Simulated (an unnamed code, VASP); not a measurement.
# ScF6: VASP beside the unnamed code

```
Sc F
1.0
     4.21571    0.00000    0.00000
    -2.10786    3.65091    0.00000
     0.00000    0.00000    5.75810
Sc F
1 6
Direct
  0.00000 0.00000 0.50000
  0.50000 0.00000 0.28999
  0.00000 0.50000 0.28999
  0.50000 0.50000 0.28999
  0.50000 0.00000 0.71001
  0.00000 0.50000 0.71001
  0.50000 0.50000 0.71001
```

Alike in both runs: functional PBE; k mesh 4 × 4 × 3; occupations gaussian, width 0.2 eV; no spin polarisation.

The unnamed code relaxed the structure, and its values are those at the end. VASP's run is a single point on that final structure, the one shown.

|  | VASP | unnamed code |
| --- | --- | --- |
| version | VASP 6.6.1 | unnamed code |
| potentials or method | VASP PAW PBE potentials, release 64 (Sc_sv, F) | scalar-relativistic, plane waves, PAW |
| plane-wave cutoff (eV) | 600 | 420 |
| valence electrons in the cell | 53 | 53 |

The unnamed code gave:

| Property | Result |
| --- | --- |
| gap on the k mesh at the Fermi level (eV) | none |
| pressure (GPa) | 0.2 |
| rms of the force components (eV/Å) | 0.016 |

Which values does VASP return?

gap on the k mesh at the Fermi level (eV): none; pressure (GPa): -0.1; rms of the force components (eV/Å): 0.010.

A gap of «none» marks a metal or a gap that the smearing closes.

The k mesh is coarse, so the values compare programs but aren't converged.

Run times:

|  | VASP | unnamed code |
| --- | --- | --- |
| wall time | not given | 5.1 s |
| run on | 1 core | 1 thread |
| processor | Intel Xeon 8259CL | AMD EPYC 9R45 (Zen 5) |
| launch command | `mpirun -np 1 vasp_std > vasp.out` | `dft run input.yaml --threads 1 --pin off --max-ram 2560MiB --backend cpu --events-out ev --progress --plain --runs-dir out` |

Each time is that of a single run on a shared host, so it is rough. The unnamed code's time covers its whole relaxation, of 8 steps. The unnamed code was a development build.
